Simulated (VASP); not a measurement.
Write the native input for VASP 6.6.1 that does the following.

- Task: relaxation of cell and atoms
- Functional: PBE
- Potentials or basis: VASP PAW PBE potentials, release 64 (Ga_d, Sb)
- Cutoff: 500 eV
- k mesh: 12 × 12 × 12
- Occupations: gaussian, width 0.1 eV
- Spin: no spin polarisation
- Dipole correction: no
- Further INCAR settings: ALGO = Normal; EDIFF = 1e-07; IBRION = 2; EDIFFG = -0.002; NSW = 100; ISIF = 3

The structure of GaSb lies in POSCAR:

```
GaSb
1.0
    0.0000000000      3.0686043200      3.0686043200
    3.0686043200      0.0000000000      3.0686043200
    3.0686043200      3.0686043200      0.0000000000
Ga Sb
1 1
Direct
    0.0000000000      0.0000000000      0.0000000000
    0.7500000000      0.7500000000      0.7500000000
```

One way to write it, as run:

INCAR

```
  PREC = Accurate
  ENCUT = 500
  EDIFF = 1E-7
  ISMEAR = 0
  SIGMA = 0.1
  LREAL = False
  LASPH = True
  NELM = 120
  ALGO = Normal
  ISIF = 3
  LWAVE = False
  LCHARG = False
  GGA = PE
  IBRION = 2
  NSW = 100
  EDIFFG = -0.002
  GGA_COMPAT = False
  NELMIN = 4
```

KPOINTS

```
Automatic mesh
0
Gamma
  12 12 12
```

Potentials or basis: VASP PAW PBE potentials, release 64 (Ga_d, Sb).

Command:

```sh
$ cat potpaw_PBE.64/Ga_d/POTCAR potpaw_PBE.64/Sb/POTCAR > POTCAR
$ mpirun -np 1 vasp_std > vasp.out
```

It gave:

| Property | Result |
| --- | --- |
| Relaxed volume | 30.02 Å³/atom |
| Relaxed cell | a = 4.395 Å, b = 4.395 Å, c = 4.395 Å, α = 60.00°, β = 60.00°, γ = 60.00° |
| Space group after relaxing (to 0.1 Å) | F-43m (No. 216) |
| Energy gained by relaxing | 6.5 meV/atom |
| Ionic steps | 12 |
| Pressure after relaxing | 0.0 GPa |
| Band gap on the k mesh | zero (filled and empty bands touch) |

Caveat: semilocal functionals underestimate gaps, and a narrow one can read as zero; spin-orbit coupling is left out, which moves the levels of the heavy elements.

Wall time 4.3 min on 1 thread of Intel Xeon 8481C, with other jobs on the host, peak memory 0.22 GiB.
